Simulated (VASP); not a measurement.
Write the native input for VASP 6.6.1 that does the following.

```yaml
Task: single point
Functional: PBEsol
Potentials_or_basis: VASP PAW PBE potentials, release 64 (Be)
Cutoff: 520 eV
k_mesh: 17 × 17 × 1
Occupations: fermi-dirac, width 0.03 eV
Spin: no spin polarisation
Dipole_correction: yes
Further_INCAR_settings: ALGO = Normal; EDIFF = 1e-06; NBANDS = 15; NELMDL = -8
```

The structure of Be lies in POSCAR:

```
Be
1.0
    2.2575068440      0.0000000000      0.0000000000
    1.1287534220      1.9550582760      0.0000000000
    0.0000000000      0.0000000000     24.8780771680
Be
6
Direct
    0.6666666667      0.6666666667      0.3215682605
    0.0000000000      0.0000000000      0.3929409563
    0.6666666667      0.6666666667      0.4643136521
    0.0000000000      0.0000000000      0.5356863479
    0.6666666667      0.6666666667      0.6070590437
    0.0000000000      0.0000000000      0.6784317395
```

The input as run:

INCAR

```
SYSTEM = Be
ALGO     = Normal         ! electronic algorithm
DIPOL    = 0.5 0.5 0.500
EDIFF    = 1E-6           ! SCF threshold, eV
ENCUT    = 520            ! plane-wave cutoff, eV
GGA      = PS             ! functional
GGA_COMPAT= .FALSE.      
IDIPOL   = 3            
ISIF     = 2              ! what is computed and relaxed
ISMEAR   = -1             ! smearing method
LASPH    = .TRUE.         ! aspherical terms in the spheres
LCHARG   = .FALSE.        ! write CHGCAR
LDIPOL   = .TRUE.       
LREAL    = .FALSE.        ! projectors in reciprocal space
LWAVE    = .FALSE.        ! write WAVECAR
NBANDS   = 15             ! bands
NELM     = 120            ! most SCF steps
NELMDL   = -8           
PREC     = Accurate       ! precision mode
SIGMA    = 0.03           ! smearing width, eV
```

KPOINTS

```
k-points
0
G
  17 17 1
  0 0 0
```

Potentials or basis: VASP PAW PBE potentials, release 64 (Be).

The run is started by

```console
$ cat potpaw_PBE.64/Be/POTCAR > POTCAR
$ mpirun -np 1 vasp_std > vasp.out
```

Results of the run:

* Largest force: 0.208 eV/Å
* Band gap on the k mesh: zero (bands 6 and 7 overlap by 3.21 eV)

Caveat: the PAW data sets were made with another functional, which shifts forces and pressure a little.

Run time: 91 s on 1 thread of Intel Xeon 8481C (shared host), peak memory 0.24 GiB.
